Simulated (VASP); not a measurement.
A run of VASP 6.6.1 is set up as follows.

File INCAR:

```
METAGGA = RSCAN
ISMEAR = 0
SIGMA = 0.03
LWAVE = False
LCHARG = False
ISIF = 2
NSW = 120
PREC = Accurate
LASPH = True
LREAL = False
ALGO = Normal
EDIFF = 1E-7
NELM = 120
GGA_COMPAT = False
IBRION = 2
EDIFFG = -0.002
NELMIN = 4
ENCUT = 500
EFERMI = MIDGAP
LMIXTAU = True
KPAR = 8
```

The input KPOINTS:

```
Automatic mesh
0
Gamma
  6 6 3
  0 0 0
```

Contents of POSCAR:

```
AgI
1.0
    4.5900000000      0.0000000000      0.0000000000
   -2.2950000000      3.9750566034      0.0000000000
    0.0000000000      0.0000000000      7.5200000000
I Ag
2 2
Direct
    0.3223660000      0.6544240000      0.5005780000
    0.6876290000      0.3036710000      0.0061610000
    0.3405600000      0.6643090000      0.1450500000
    0.6572140000      0.3413280000      0.6194920000
```

Potentials or basis: VASP PAW PBE potentials, release 64 (I, Ag).

Launch:

```console
$ cat potpaw_PBE.64/I/POTCAR potpaw_PBE.64/Ag/POTCAR > POTCAR
$ mpirun -np 8 vasp_std > vasp.out
```

(1) What does it give for the energy gained by relaxing?

(2) Predict the band gap on the k mesh.

Results:

(1) 21.4 meV/atom.

(2) 1.79 eV.

Caveat: the cell differs from its parent crystal (atoms moved at random); spin-orbit coupling is left out, which moves the levels of the heavy elements.

Time and hardware: the rSCAN relaxation behind this (4 atoms in its input) took 13 min (wall time) on 8 MPI ranks of Intel Xeon 6975P-C (Granite Rapids). The host was shared with other jobs.
